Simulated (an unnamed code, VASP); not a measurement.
# Two plane-wave programs on InSe2

```
CELL_PARAMETERS angstrom
3.73190 0.00000 0.00000
0.00000 3.73190 0.00000
0.00000 0.00000 9.34323
ATOMIC_POSITIONS crystal
In 0.00000 0.50000 0.70359
In 0.50000 0.00000 0.29641
Se 0.00000 0.50000 0.36579
Se 0.50000 0.00000 0.63421
Se 0.00000 0.00000 0.00000
Se 0.50000 0.50000 0.00000
```

Change from the starting cell: strain -0.040 along x and y, -0.040 along z, atoms carried along.

Alike in both runs: task single point; functional PBE; k mesh 12 × 12 × 6; occupations gaussian, width 0.15 eV; no spin polarisation.

```csv
,VASP,unnamed code
version,VASP 6.6.1,unnamed code
potentials or method,"VASP PAW PBE potentials, release 64 (In_d, Se)","scalar-relativistic, plane waves, PAW"
plane-wave cutoff (eV),520,420
valence electrons in the cell,50,90
```

|  | VASP | unnamed code | unnamed code less VASP |
| --- | --- | --- | --- |
| gap on the k mesh at the Fermi level (eV) | none | none | - |
| pressure (GPa) | 9.2 | 9.1 | -0.07 |
| traceless stress, the component that is largest in VASP (GPa) | -4.60 | -4.56 | +0.042 |
| rms of the force components (eV/Å) | 0.127 | 0.126 | -0.0003 |

Atom by atom the forces differ by 0.000 eV/Å (rms over components). A gap of «none» marks a metal or a gap that the smearing closes. VASP's potentials hold 50 valence electrons a cell and the unnamed code's 90, so a difference there can come from the potentials and not from the codes.

How long it took:

|  | VASP | unnamed code |
| --- | --- | --- |
| wall time | not given | 7.8 s |
| run on | 1 core | 2 threads |
| processor | AMD EPYC 7R13 (Zen 3) | AMD EPYC 9R45 (Zen 5) |
| launch command | `mpirun -np 1 vasp_std > vasp.out` | `dft run input.yaml --threads 2 --pin off --max-ram 5120MiB --backend cpu --events-out ev --progress --plain --runs-dir out` |

Each time is that of a single run on a shared host, so it is rough. A run may also have computed things that aren't shown. The unnamed code was a development build. These times show the scale of the cost.
